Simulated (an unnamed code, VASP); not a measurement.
Two plane-wave programs on BaTiO3

```xyz
5
Lattice="3.9833 0.0000 0.0000 0.0000 2.8626 2.8753 0.0000 -2.8626 2.8753" Properties=species:S:1:pos:R:3 pbc="T T T"
Ba    0.0000    0.0000    0.0196
Ti    1.9917    0.0000    2.8950
O     1.9917    1.4313    4.3326
O     1.9917   -1.4313    4.3326
O     0.0000    0.0000    2.8950
```

Alike in both runs: task single point; functional PBE; k mesh 4 × 4 × 4; occupations gaussian, width 0.1 eV; no spin polarisation.

|  | VASP | unnamed code |
| --- | --- | --- |
| version | VASP 6.6.1 | unnamed code |
| potentials or method | VASP PAW PBE potentials, release 64 (Ba_sv, Ti_sv, O) | scalar-relativistic, plane waves, PAW |
| plane-wave cutoff (eV) | 600 | 420 |
| valence electrons in the cell | 40 | 40 |

```csv
,VASP,unnamed code,unnamed code less VASP
gap on the k mesh at the Fermi level (eV),1.64,1.71,+0.064
least direct gap on the mesh (eV),1.81,1.84,+0.025
pressure (GPa),0.0,-1.4,-1.46
"traceless stress, the component that is largest in VASP (GPa)",2.23,2.16,-0.073
```

With one functional, cell and mesh, what is left measures potentials, basis and numerics.

Neither program's run includes spin-orbit coupling.

Run times:

- unnamed code: 1.3 s of wall time on 4 threads of an AMD EPYC 7R43 (Zen 3), started by `dft run input.yaml --threads 4 --pin off --max-ram 10240MiB --backend cpu --events-out ev --progress --plain --runs-dir out`.

Each run was timed once on a shared host, so it is rough. A time includes anything else that the run computed. The unnamed code was a development build. These times show the scale of the cost.
